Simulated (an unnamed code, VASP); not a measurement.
Two plane-wave programs on HC

INCAR

```
SYSTEM = HC
PREC = Accurate
ENCUT = 640
EDIFF = 1E-7
ISMEAR = 0
SIGMA = 0.005
LREAL = .False.
LASPH = .True.
NELM = 200
ALGO = Normal
ISIF = 2
LWAVE = .False.
LCHARG = .False.
ISPIN = 2
MAGMOM = 1 0
LORBIT = 11
GGA = PS
IBRION = 2
NSW = 100
EDIFFG = -0.01
ISYM = 0
GGA_COMPAT = .False.
NELMIN = 4
NELMDL = -8
```

The input KPOINTS:

```
regular mesh
0
Gamma
  1 1 1
  0 0 0
```

Contents of POSCAR:

```
HC
1.0
   15.0000000000      0.0000000000      0.0000000000
    0.0000000000     15.5000000000      0.0000000000
    0.0000000000      0.0000000000     16.0000000000
C H
1 1
Direct
    0.5017982093      0.4990469909      0.4667333543
    0.4982017907      0.5009530091      0.5332666457
```

Input for the unnamed code:

```yaml
crystal:
  lattice:
    - [15.0, 0.0, 0.0]
    - [0.0, 15.5, 0.0]
    - [0.0, 0.0, 16.0]
  atoms:
    - { symbol: C, position: [0.5017982093, 0.4990469909, 0.4667333543], spin: 1.0 }
    - { symbol: H, position: [0.4982017907, 0.5009530091, 0.5332666457] }
  symmetry: { detect: false }
basis:
  ecutwfc: 420
kpoints:
  mp_grid: { grid: [1, 1, 1] }
hamiltonian:
  xc: pbesol
scf:
  occupations: { method: gaussian, width: 0.005 }
output:
  forces: true
  eigenvalues: true
  populations: true
magnetization:
  spin_polarized: true
relax:
  adjacent_minimum: "off"
  f_tol: 0.01
  max_steps: 80
```

Alike in both runs: task relaxation of the atoms; functional PBEsol; k mesh 1 × 1 × 1; occupations gaussian, width 0.005 eV; collinear spin.

```csv
,VASP,unnamed code
version,VASP 6.6.1,unnamed code
potentials or method,"VASP PAW PBE potentials, release 64 (C, H)","scalar-relativistic, plane waves, PAW"
plane-wave cutoff (eV),640,420
valence electrons in the cell,5,5
```

The unnamed code gave:

```
gap on the k mesh at the Fermi level, each at its own relaxed structure (eV) : 0.42
net moment per atom (μB)                                                     : 0.50
size of the moment on the site where the two differ most (μB)                : 0.21
```

Task: Estimate VASP's values.

Result: gap on the k mesh at the Fermi level, each at its own relaxed structure (eV): 0.43; net moment per atom (μB): 0.50; size of the moment on the site where the two differ most (μB): 0.49.

VASP's potentials were made for PBE, not for PBEsol. Site moments also hang on the region over which each program counts them.
